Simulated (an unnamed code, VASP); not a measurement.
# Two plane-wave programs on WSe2

```xyz
3
Lattice="3.3144 0.0000 0.0000 -1.6572 2.8704 0.0000 0.0000 0.0000 31.2378" Properties=species:S:1:pos:R:3 pbc="T T T"
W     0.0000    1.9136    9.0000
Se    1.6572    0.9568   10.6609
Se    1.6572    0.9568    7.3391
```

Alike in both runs: task single point; functional r2SCAN; k mesh 6 × 6 × 1; no spin polarisation.

```csv
,VASP,unnamed code
version,VASP 6.6.1,unnamed code
potentials or method,"VASP PAW PBE potentials, release 64 (W_sv, Se)","plane waves, PAW"
plane-wave cutoff (eV),520,500
occupations,"gaussian, width 0.01 eV",fixed
valence electrons in the cell,26,46
```

```csv
,VASP,unnamed code,unnamed code less VASP
gap on the k mesh at the Fermi level (eV),1.64,1.64,+0.002
```

VASP's potentials were made for PBE, not for r2SCAN. VASP's potentials hold 26 valence electrons a cell and the unnamed code's 46, so a difference there can come from the potentials and not from the codes.

Neither program's run includes spin-orbit coupling.

Time and hardware:

|  | VASP | unnamed code |
| --- | --- | --- |
| wall time | not given | 86 s |
| run on | 1 core | 4 threads |
| processor | Intel Xeon 6975P-C (Granite Rapids) | Arm Neoverse V1 |
| launch command | `mpirun -np 1 vasp_std > vasp.out` | `dft run input.yaml --threads 4 --pin off --max-ram 5529MiB --backend cpu --events-out ev --progress --plain --runs-dir out` |

Each time is that of a single run on a host shared with other jobs, which can slow it. A run may also have computed things that aren't shown. The unnamed code was a development build. These times show the scale of the cost.
